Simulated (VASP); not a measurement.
A run of VASP 6.6.1:

Contents of INCAR:

```
ALGO = Normal ; EDIFF = 1E-7
EDIFFG = -0.001 ; ENCUT = 600
GGA = PE ; GGA_COMPAT = F
IBRION = 2 ; ISIF = 3
ISMEAR = 0 ; LASPH = T
LCHARG = F ; LREAL = F
LWAVE = F ; NELM = 120
NELMIN = 4 ; NSW = 80
PREC = Accurate ; SIGMA = 0.01
```

The input KPOINTS:

```
k-points
0
Gamma
  6 6 12
```

POSCAR

```
TiO2
1.0
    4.6432751311      0.0000000000      0.0000000000
    0.0000000000      4.6432751311      0.0000000000
    0.0000000000      0.0000000000      2.9638823506
Ti O
2 4
Direct
    0.0000000000      0.0000000000      0.0000000000
    0.5000000000      0.5000000000      0.5000000000
    0.3051282550      0.3051282550      0.0000000000
    0.1948717450      0.8051282550      0.5000000000
    0.6948717450      0.6948717450      0.0000000000
    0.8051282550      0.1948717450      0.5000000000
```

Potentials or basis: VASP PAW PBE potentials, release 64 (Ti_sv, O).

Run with:

```bash
$ cat potpaw_PBE.64/Ti_sv/POTCAR potpaw_PBE.64/O/POTCAR > POTCAR
$ mpirun -np 1 vasp_std > vasp.out
```

Hardware: 1 thread of Oxide Virtual Turin-like Processor, with other jobs on the host.

Question: Estimate the wall time of this run.

Answer: It took 11 min on 1 thread of Oxide Virtual Turin-like Processor, with other jobs on the host, peak memory 0.25 GiB. Counts: scf iterations 60, k points 70, ion steps 8.
